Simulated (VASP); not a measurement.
# Tl (Pm-3m) in VASP: further runs, part 2 of 2

VASP 6.6.1. Earlier steps stand in the parts before.

## Step 5: Single point, LDA

Contents of INCAR:

```
SYSTEM = Tl
ALGO     = Normal         ! electronic algorithm
EDIFF    = 1E-7           ! SCF threshold, eV
ENCUT    = 520            ! plane-wave cutoff, eV
ISIF     = 2              ! what is computed and relaxed
ISMEAR   = -1             ! smearing method
LASPH    = .TRUE.         ! aspherical terms in the spheres
LCHARG   = .FALSE.        ! write CHGCAR
LREAL    = .FALSE.        ! projectors in reciprocal space
LWAVE    = .FALSE.        ! write WAVECAR
NBANDS   = 12             ! bands
NELM     = 100            ! most SCF steps
PREC     = Accurate       ! precision mode
SIGMA    = 0.05           ! smearing width, eV
```

Contents of KPOINTS:

```
k-points
0
G
  13 13 13
  0 0 0
```

Contents of POSCAR:

```
Tl
1.0
    3.0587600831      0.0000000000      0.0000000000
    0.0000000000      3.0587600831      0.0000000000
    0.0000000000      0.0000000000      3.0587600831
Tl
1
Direct
    0.0000000000      0.0000000000      0.0000000000
```

Potentials or basis: VASP PAW LDA potentials, release 64 (Tl_d).

Run with:

```sh
> cat potpaw_LDA.64/Tl_d/POTCAR > POTCAR
> mpirun -np 1 vasp_std > vasp.out
```

OUTCAR:

```text
SYSTEM = Tl
   EDIFF = 1E-7
   ENCUT = 520
   ISIF = 2
   ISMEAR = -1
   LASPH = .TRUE.
   LREAL = .FALSE.
   NELM = 100
   PREC = Accurate

 ion  position               nearest neighbor table
   1  0.000  0.000  0.000-

  LATTYP: Found a simple cubic cell.
 ALAT       =     3.0587600831

  Lattice vectors:

 A1 = (   3.0587600831,   0.0000000000,   0.0000000000)
 A2 = (   0.0000000000,   3.0587600831,   0.0000000000)
 A3 = (   0.0000000000,   0.0000000000,   3.0587600831)

Analysis of symmetry for initial positions (statically):
=====================================================================
 Subroutine PRICEL returns:
 Original cell was already a primitive cell.

 Routine SETGRP: Setting up the symmetry group for a
 simple cubic supercell.

 Subroutine GETGRP returns: Found 48 space group operations
 (whereof 48 operations were pure point group operations)
 out of a pool of 48 trial point group operations.

The static configuration has the point symmetry O_h .

Analysis of symmetry for dynamics (positions and initial velocities):
=====================================================================
 Subroutine PRICEL returns:
 Original cell was already a primitive cell.

 Routine SETGRP: Setting up the symmetry group for a
 simple cubic supercell.

 Subroutine GETGRP returns: Found 48 space group operations
 (whereof 48 operations were pure point group operations)
 out of a pool of 48 trial point group operations.

The dynamic configuration has the point symmetry O_h .

 Subroutine INISYM returns: Found 48 space group operations
 (whereof 48 operations are pure point group operations),
 and found     1 'primitive' translations

----------------------------------------------------------------------------------------

                                     Primitive cell

  volume of cell :      28.6178

  direct lattice vectors                    reciprocal lattice vectors
     3.058760083  0.000000000  0.000000000     0.326929858  0.000000000  0.000000000
     0.000000000  3.058760083  0.000000000     0.000000000  0.326929858  0.000000000
     0.000000000  0.000000000  3.058760083     0.000000000  0.000000000  0.326929858

  length of vectors
     3.058760083  3.058760083  3.058760083     0.326929858  0.326929858  0.326929858

  position of ions in fractional coordinates (direct lattice)
     0.000000000  0.000000000  0.000000000

  ion indices of the primitive-cell ions
   primitive index   ion index
                 1           1

----------------------------------------------------------------------------------------

 KPOINTS: k-points

Automatic generation of k-mesh.
 Grid dimensions read from file:
 generate k-points for:   13   13   13

 Generating k-lattice:

  Cartesian coordinates                     Fractional coordinates (reciprocal lattice)
     0.025148451  0.000000000  0.000000000     0.076923077  0.000000000  0.000000000
     0.000000000  0.025148451  0.000000000     0.000000000  0.076923077  0.000000000
     0.000000000  0.000000000  0.025148451     0.000000000  0.000000000  0.076923077

  Length of vectors
     0.025148451  0.025148451  0.025148451

  Shift w.r.t. Gamma in fractional coordinates (k-lattice)
     0.000000000  0.000000000  0.000000000

 Subroutine IBZKPT returns following result:
 ===========================================

 Found     84 irreducible k-points:

 Following reciprocal coordinates:
            Coordinates               Weight
  0.000000  0.000000  0.000000      1.000000
  0.076923  0.000000  0.000000      6.000000
  0.153846  0.000000  0.000000      6.000000
  0.230769  0.000000  0.000000      6.000000
  0.307692  0.000000  0.000000      6.000000
  0.384615  0.000000  0.000000      6.000000
[... 16 lines left out ...]
  0.307692  0.307692  0.000000     12.000000
  0.384615  0.307692  0.000000     24.000000
 [... further k-points ...]
   k-points           NKPTS =     84   k-points in BZ     NKDIM =     84   number of bands    NBANDS=     12
   number of dos      NEDOS =    301   number of ions     NIONS =      1
   total plane-waves  NPLWV =  13824
   dimension x,y,z NGX =    24 NGY =   24 NGZ =   24
   dimension x,y,z NGXF=    48 NGYF=   48 NGZF=   48
   ions per type =               1
   NGX,Y,Z   is equivalent  to a cutoff of  13.04, 13.04, 13.04 a.u.
   NGXF,Y,Z  is equivalent  to a cutoff of  26.09, 26.09, 26.09 a.u.
 SYSTEM =  Tl
   PREC   = accura    normal or accurate (medium, high low for compatibility)
   ISTART =      0    job   : 0-new  1-cont  2-samecut
   ICHARG =      2    charge: 1-file 2-atom 10-const
   ISPIN  =      1    spin polarized calculation?
   LNONCOLLINEAR =      F non collinear calculations
   LSORBIT =      F    spin-orbit coupling
   LASPH  =      T    aspherical Exc in radial PAW
   ENCUT  =  520.0 eV  38.22 Ry    6.18 a.u.   5.69  5.69  5.69*2*pi/ulx,y,z
   NELM   =    100;   NELMIN=  2; NELMDL= -5     # of ELM steps
   EDIFF  = 0.1E-06   stopping-criterion for ELM
   LREAL  =      F    real-space projection
   EDIFFG = 0.1E-05   stopping-criterion for IOM
   NSW    =      0    number of steps for IOM
   IBRION =     -1    ionic relax: 0-MD 1-quasi-New 2-CG
   NFREE  =      0    steps in history (QN), initial steepest desc. (CG)
   ISIF   =      2    stress and relaxation
   ISYM   =      2    0-nonsym 1-usesym 2-fastsym
   POTIM  = 0.5000    time-step for ionic-motion
   TEBEG  =    0.0;   TEEND  =   0.0 temperature during run
   PSTRESS=    0.0 pullay stress
   NELECT =      13.0000    total number of electrons
   NUPDOWN=      -1.0000    fix difference up-down
   EMIN   =  10.00;   EMAX   =-10.00  energy-range for DOS
   EFERMI =   0.00;   METHOD = LEGACY
   ISMEAR =    -1;   SIGMA  =   0.05  broadening in eV -4-tet -1-fermi 0-gaus
   EFERMI_NEDOS =   21; number of points for ismear=-14 and -15
   IALGO  =     38    algorithm
   IMIX   =      4    mixing-type and parameters
     AMIX     =   0.40;   BMIX     =  1.00
     AMIX_MAG =   1.60;   BMIX_MAG =  1.00
  volume/ion in A,a.u.               =      28.62       193.12
  Fermi-wavevector in a.u.,A,eV,Ry     =   1.258473  2.378169 21.548282  1.583754
  Thomas-Fermi vector in A             =   2.392081
   LORBIT       =      0    0 simple, 1 ext, 2 COOP (PROOUT), +10 PAW based schemes
   GGA     = CA    functional components
   LHFCALC =     F    Hartree Fock is set to
   AEXX    =    0.0000 exact exchange contribution
   IVDW    =     0    specifies the selected vdW correction
   LEPSILON=     F    determine dielectric tensor
   LRPA    =     F    only Hartree local field effects (RPA)
 non-spin polarized calculation
  energy-cutoff  :      520.00
  volume of cell :       28.62
 maximum number of plane-waves:       787
 NGX is ok and might be reduce to    24

 number of electron      13.0000003 magnetization

 Free energy of the ion-electron system (eV)
  ---------------------------------------------------
  ext. energy  EPLUGINS =         0.00000000
  ---------------------------------------------------
  free energy    TOTEN  =        -2.79797996 eV

  energy without entropy =       -2.79152062  energy(sigma->0) =       -2.79475029

 E-fermi :   6.3429     XC(G=0): -10.4066

 val. band max:        6.3375415110   @ k =   0.3846   0.2308   0.2308
 cond. band min:       6.3449018222   @ k =   0.4615   0.3077   0.3077
 fundamental gap:      0.0073603112
 Fermi energy:         6.3428861666

 k-point     1 :       0.0000    0.0000    0.0000
  band No.  band energies     occupation
      1      -6.1730      2.00000
      2      -6.1730      2.00000
      3      -4.8129      2.00000
      4      -4.8129      2.00000
      5      -4.8129      2.00000
      6      -4.0629      2.00000
      7      13.5829      0.00000
      8      13.5829      0.00000
      9      13.5829      0.00000
     10      17.0267      0.00000
     11      18.5632      0.00000
     12      18.5632      0.00000
[... 331 lines left out ...]
 k-point    24 :       0.3846    0.3077    0.0000
  band No.  band energies     occupation
      1      -5.8422      2.00000
      2      -5.5986      2.00000
      3      -5.1246      2.00000
      4      -5.0409      2.00000
      5      -4.9215      2.00000
      6       0.2246      2.00000
      7       6.0020      1.99781
      8       8.6425      0.00000
      9      14.2212      0.00000
     10      18.3293      0.00000
     11      19.6352      0.00000
     12      21.9056      0.00000

 [... further k-points ...]

------------------------ aborting loop because EDIFF is reached ----------------------------------------

  FORCE on cell =-STRESS in cart. coord.  units (eV):
  Direction    XX          YY          ZZ          XY          YZ          ZX
  --------------------------------------------------------------------------------------
  -------------------------------------------------------------------------------------
  Total        0.2259498      0.2259498      0.2259498      0.0000000      0.0000000     -0.0000000
  in kB       12.6498757     12.6498757     12.6498757      0.0000000      0.0000000     -0.0000000
  external PRESSURE =      12.6498757 kB  Pullay stress =       0.0000000 kB

 VOLUME and BASIS-vectors are now :
 -----------------------------------------------------------------------------
  energy-cutoff  :      520.00
  volume of cell :       28.62
      direct lattice vectors                 reciprocal lattice vectors
     3.058760083  0.000000000  0.000000000     0.326929858  0.000000000  0.000000000
     0.000000000  3.058760083  0.000000000     0.000000000  0.326929858  0.000000000
     0.000000000  0.000000000  3.058760083     0.000000000  0.000000000  0.326929858

 POSITION                                       TOTAL-FORCE (eV/Angst)
 -----------------------------------------------------------------------------------
      0.00000      0.00000      0.00000         0.000000      0.000000      0.000000
 -----------------------------------------------------------------------------------
    total drift:                                0.000000     -0.000000      0.000000

  FREE ENERGIE OF THE ION-ELECTRON SYSTEM (eV)
  ---------------------------------------------------
  free  energy   TOTEN  =        -2.7979799601 eV

  energy  without entropy=       -2.7915206216  energy(sigma->0) =       -2.79475029
```

It took 7.8 s on 1 thread of Intel Xeon 8481C, shared host; peak memory 0.15 GiB.

Results:

```yaml
Free_energy: -2.7980 eV
Pressure: 1.3 GPa
Band_gap_on_the_k_mesh: zero (an odd number of electrons rules out a gap without spin polarisation)
```

Caveat: spin-orbit coupling is left out, which moves the levels of the heavy elements.

## Step 6: The runs side by side

```csv
task,cell,cutoff (eV),gap on the mesh (eV),pressure (GPa)
relaxation of cell and atoms,"relaxed to 1.2 GPa from a = 3.057 Å, 1 atom",600,none,1.2
relaxation of cell and atoms,"relaxed to 1.2 GPa from a = 3.059 Å, 1 atom",600,none,1.2
single point,"a = 3.059 Å, 1 atom",520,none,1.3
```

Alike in all rows: level LDA; potentials or basis VASP PAW LDA potentials, release 64 (Tl_d); no spin polarisation; k mesh 13 × 13 × 13; smearing fermi-dirac 0.05 eV.

Caveats: spin-orbit coupling is left out, which moves the levels of the heavy elements; the cell is relaxed towards a set pressure, so the run minimises the enthalpy, not the energy (at least some runs).

Absolute energies hang on the potentials; compare differences alone.
